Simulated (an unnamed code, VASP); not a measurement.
# Two plane-wave programs on MgB2

```
Mg B
1.0
     3.08500    0.01543    0.01543
    -1.52914    2.66398    0.00565
     0.01761    0.01761    3.52300
Mg B
1 2
Direct
  0.00000 0.00000 0.00000
  0.33333 0.66667 0.50000
  0.66667 0.33333 0.50000
```

Change from the starting cell: equal xy, yz and zx shear strains of +1 %, PAW files.

Alike in both runs: task electric field gradients; functional LDA; k mesh 15 × 15 × 12; occupations fermi-dirac, width 0.05 eV; no spin polarisation.

```csv
,VASP,unnamed code
version,VASP 6.6.1,unnamed code
potentials or method,"VASP PAW LDA potentials, release 64 (Mg, B)","PAW with the unnamed code's default frozen-core files, scalar-relativistic"
plane-wave cutoff (eV),520,420
valence electrons in the cell,8,16
```

The unnamed code gave:

| Quantity | Value |
| --- | --- |
| pressure (GPa) | -7.6 |
| traceless stress, the component that is largest in VASP (GPa) | -1.78 |
| rms of the force components (eV/Å) | 0.014 |
| size of Vzz on the site where it differs most (V/Å²) | 17.3 |

**Question.** What did VASP give for the same quantities?

**Answer.** Pressure (GPa): -8.2; traceless stress, the component that is largest in VASP (GPa): -1.78; rms of the force components (eV/Å): 0.014; size of Vzz on the site where it differs most (V/Å²): 19.6.

LDA's correlation is that of Perdew and Zunger in VASP and of Perdew and Wang (1992) in the unnamed code. Atom by atom the forces differ by 0.000 eV/Å (rms over components). VASP's potentials hold 8 valence electrons a cell and the unnamed code's 16, so a difference there can come from the potentials and not from the codes.

Run times:

|  | VASP | unnamed code |
| --- | --- | --- |
| wall time | not given | 25 s |
| run on | 1 core | 1 thread |
| processor | virtual AMD Turin | Arm Neoverse V1 |
| launch command | `mpirun -np 1 vasp_std > vasp.out` | `dft run input.yaml --threads 1 --pin off --max-ram 4096MiB --backend cpu --events-out ev --progress --plain --runs-dir out` |

Each run was timed once on a host shared with other jobs, which can slow it. A run may also have computed things that aren't shown. The unnamed code was a development build. These times show the scale of the cost.
